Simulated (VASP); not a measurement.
Wanted: the native input for a VASP 6.6.1 run.

| Quantity | Value |
| --- | --- |
| Task | single point |
| Functional | PBE |
| Dispersion | D3(BJ) |
| Potentials or basis | VASP PAW PBE potentials, release 64 (Si) |
| Cutoff | 520 eV |
| k mesh | 9 × 9 × 1 |
| Occupations | gaussian, width 0.1 eV |
| Spin | no spin polarisation |
| Dipole correction | yes |
| Further INCAR settings | ALGO = Normal; EDIFF = 1e-06; NBANDS = 16 |

The structure of Si lies in POSCAR:

```
Si
1.0
    3.8475254770      0.0000000000      0.0000000000
   -1.9237627385      3.3320548047      0.0000000000
    0.0000000000      0.0000000000     18.4415958116
Si
4
Direct
    0.3333333333      0.6666666667      0.2695427205
    0.6666666667      0.3333333333      0.2440135900
    0.0000000000      1.3333333333      0.5228178684
    0.3333333333      1.0000000000      0.4972887379
```

The input as run:

INCAR

```
SYSTEM = Si
ALGO     = Normal         ! electronic algorithm
DIPOL    = 0.5 0.5 0.383
EDIFF    = 1E-6           ! SCF threshold, eV
ENCUT    = 520            ! plane-wave cutoff, eV
GGA      = PE             ! functional
IDIPOL   = 3            
ISIF     = 2              ! what is computed and relaxed
ISMEAR   = 0              ! smearing method
IVDW     = 12             ! dispersion correction
LASPH    = .True.         ! aspherical terms in the spheres
LCHARG   = .False.        ! write CHGCAR
LDIPOL   = .True.       
LREAL    = .False.        ! projectors in reciprocal space
LWAVE    = .False.        ! write WAVECAR
NBANDS   = 16             ! bands
NELM     = 60             ! most SCF steps
PREC     = Accurate       ! precision mode
SIGMA    = 0.1            ! smearing width, eV
```

KPOINTS

```
k-points
0
Gamma
  9 9 1
  0 0 0
```

Potentials or basis: VASP PAW PBE potentials, release 64 (Si).

Launch:

```sh
$ cat potpaw_PBE.64/Si/POTCAR > POTCAR
$ mpirun -np 1 vasp_std > vasp.out
```

Results of the run:

```yaml
Largest_force: 0.128 eV/Å
Band_gap_on_the_k_mesh: 0.25 eV, direct
Dispersion_energy_per_atom: -0.234 eV
```

It took 3.2 min on 1 thread of Intel(R) Xeon(R) 6975P-C (Granite Rapids), on a shared host, peak memory 0.4 GiB.
